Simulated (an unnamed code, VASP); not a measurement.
**HO8 in VASP and in the unnamed code**

INCAR

```
SYSTEM = HO8
PREC = Accurate
ENCUT = 520
EDIFF = 1E-6
ISMEAR = 0
SIGMA = 0.15
LREAL = .FALSE.
LASPH = .TRUE.
NELM = 60
ALGO = Normal
ISIF = 2
LWAVE = .FALSE.
LCHARG = .FALSE.
GGA = PE
IVDW = 12
NBANDS = 34
```

Contents of KPOINTS:

```
regular mesh
0
G
  9 9 8
  0 0 0
```

The input POSCAR:

```
HO8
1.0
    2.5086166905     -4.3450515646      0.0000000000
   -2.5086166905     -4.3450515646      0.0000000000
    0.0000000000     -2.8967010431     -4.1414967631
O H
8 1
Direct
    0.5488093804      0.5488093804      0.8535718587
    0.0488093804      0.5488093804      0.8535718587
    0.5488093804      0.0488093804      0.8535718587
    0.0488093804      0.0488093804      0.8535718587
    0.4511906196      0.4511906196      0.1464281413
    0.9511906196      0.4511906196      0.1464281413
    0.4511906196      0.9511906196      0.1464281413
    0.9511906196      0.9511906196      0.1464281413
    0.3889036413      1.2777925302      0.4999557426
```

Input for the unnamed code:

```yaml
crystal:
  lattice:
    - [2.5086166905, -4.3450515646, 0.0]
    - [-2.5086166905, -4.3450515646, 0.0]
    - [0.0, -2.8967010431, -4.1414967631]
  atoms:
    - { symbol: O, position: [0.5488093804, 0.5488093804, 0.8535718587] }
    - { symbol: O, position: [0.0488093804, 0.5488093804, 0.8535718587] }
    - { symbol: O, position: [0.5488093804, 0.0488093804, 0.8535718587] }
    - { symbol: O, position: [0.0488093804, 0.0488093804, 0.8535718587] }
    - { symbol: O, position: [0.4511906196, 0.4511906196, 0.1464281413] }
    - { symbol: O, position: [0.9511906196, 0.4511906196, 0.1464281413] }
    - { symbol: O, position: [0.4511906196, 0.9511906196, 0.1464281413] }
    - { symbol: O, position: [0.9511906196, 0.9511906196, 0.1464281413] }
    - { symbol: H, position: [0.3889036413, 1.2777925302, 0.4999557426] }
basis:
  ecutwfc: 420
kpoints:
  mp_grid: { grid: [9, 9, 8] }
hamiltonian:
  xc: pbe
  dispersion: d3bj
scf:
  occupations: { method: gaussian, width: 0.15 }
output:
  forces: true
  stress: true
  eigenvalues: true
```

Alike in both runs: task single point; functional PBE; dispersion D3(BJ); k mesh 9 × 9 × 8; occupations gaussian, width 0.15 eV; no spin polarisation.

|  | VASP | unnamed code |
| --- | --- | --- |
| version | VASP 6.6.1 | unnamed code |
| potentials or method | VASP PAW PBE potentials, release 64 (O, H) | scalar-relativistic, plane waves, PAW |
| plane-wave cutoff (eV) | 520 | 420 |
| valence electrons in the cell | 49 | 49 |

The unnamed code gave:

| Quantity | Value |
| --- | --- |
| gap on the k mesh at the Fermi level (eV) | none |
| pressure (GPa) | 2.1 |
| traceless stress, the component that is largest in VASP (GPa) | -1.73 |
| rms of the force components (eV/Å) | 0.946 |

Problem. What did VASP give for the same quantities?

Solution. gap on the k mesh at the Fermi level (eV): none; pressure (GPa): 5.2; traceless stress, the component that is largest in VASP (GPa): 5.17; rms of the force components (eV/Å): 1.518.

Atom by atom the forces differ by 0.674 eV/Å (rms over components). A gap of «none» marks a metal or a gap that the smearing closes.

Noted on VASP's run: the standard files for N, O and F lose accuracy on very short bonds.

Run times:

|  | VASP | unnamed code |
| --- | --- | --- |
| wall time | not given | 39 s |
| run on | 1 core | 4 threads |
| processor | Intel Xeon 8259CL | Intel Xeon at 2.5 GHz (Skylake/Cascade Lake) |
| launch command | `mpirun -np 1 vasp_std > vasp.out` | `dft run input.yaml --threads 4 --pin off --max-ram 8192MiB --backend cpu --events-out ev --progress --plain --runs-dir out` |

Each time is that of a single run on a host shared with other jobs, which can slow it. A run may also have computed things that aren't shown. The unnamed code was a development build.
